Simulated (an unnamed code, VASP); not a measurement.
**Na7Bi in VASP and in the unnamed code**

```xyz
8
Lattice="0.0008 5.0829 5.0978 5.0977 -0.0019 5.1007 5.0946 5.0827 0.0010" Properties=species:S:1:pos:R:3 pbc="T T T"
Na    5.1015    2.5431    7.6575
Na    5.0962    7.6199    7.6404
Na    2.5619    5.0874    7.6719
Na    7.6520    5.0764    7.6277
Na    2.5280    7.6036    5.0953
Na    2.5481    2.5572    5.1042
Na    5.0928    5.0840    5.0915
Bi    5.0980    5.0832    0.0063
```

Change from the starting cell: cell x1, atoms moved at random (sigma 0.05 Å) and cell strained at random (1.5 %), then relaxed without symmetry.

Alike in both runs: functional PBE; k mesh 4 × 4 × 4; occupations gaussian, width 0.2 eV; no spin polarisation.

The unnamed code relaxed the structure, and its values are those at the end. VASP's run is a single point on that final structure, the one shown.

|  | VASP | unnamed code |
| --- | --- | --- |
| version | VASP 6.6.1 | unnamed code |
| potentials or method | VASP PAW PBE potentials, release 64 (Na_pv, Bi_d) | scalar-relativistic, plane waves, PAW |
| plane-wave cutoff (eV) | 520 | 420 |
| valence electrons in the cell | 64 | 78 |

|  | VASP | unnamed code | unnamed code less VASP |
| --- | --- | --- | --- |
| gap on the k mesh at the Fermi level (eV) | none | none | - |
| pressure (GPa) | 0.0 | 0.0 | +0.01 |

A gap of «none» marks a metal or a gap that the smearing closes. VASP's potentials hold 64 valence electrons a cell and the unnamed code's 78, so a difference there can come from the potentials and not from the codes.

Neither program's run includes spin-orbit coupling.

Time and hardware:

|  | VASP | unnamed code |
| --- | --- | --- |
| wall time | not given | 110 s |
| run on | 1 core | 1 thread |
| processor | Intel Xeon 8259CL | Intel Xeon Platinum 8488C (Sapphire Rapids) |
| launch command | `mpirun -np 1 vasp_std > vasp.out` | `dft run input.yaml --threads 1 --pin off --max-ram 2048MiB --backend cpu --events-out ev --progress --plain --runs-dir out` |

Each time is that of a single run on a host shared with other jobs, which can slow it. The unnamed code's time covers its whole relaxation, of 4 steps. The unnamed code was a development build.
